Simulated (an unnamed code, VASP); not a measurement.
**One calculation of NaF, two programs**

```
CELL_PARAMETERS angstrom
3.94151 0.00000 0.00000
-1.97076 3.41345 0.00000
0.00000 0.00000 4.65590
ATOMIC_POSITIONS crystal
Na 0.33333 0.66667 0.93800
Na 0.66667 0.33333 0.43800
F 0.33333 0.66667 0.43800
F 0.66667 0.33333 0.93800
```

Alike in both runs: task electric field gradients; functional PBE; k mesh 11 × 11 × 6; occupations fermi-dirac, width 0.03 eV; no spin polarisation.

|  | VASP | unnamed code |
| --- | --- | --- |
| version | VASP 6.6.1 | unnamed code |
| potentials or method | VASP PAW PBE potentials, release 64 (Na_pv, F), cutoff 520 eV | all-electron PAW with datasets made for the crystal, scalar-relativistic |

```csv
,VASP,unnamed code,unnamed code less VASP
gap on the k mesh at the Fermi level (eV),5.48,5.49,+0.011
pressure (GPa),-0.1,0.0,+0.12
size of Vzz on the site where it differs most (V/Å²),2.7,2.5,-0.11
```

The unnamed code ran all-electron here, and VASP with PAW potentials.
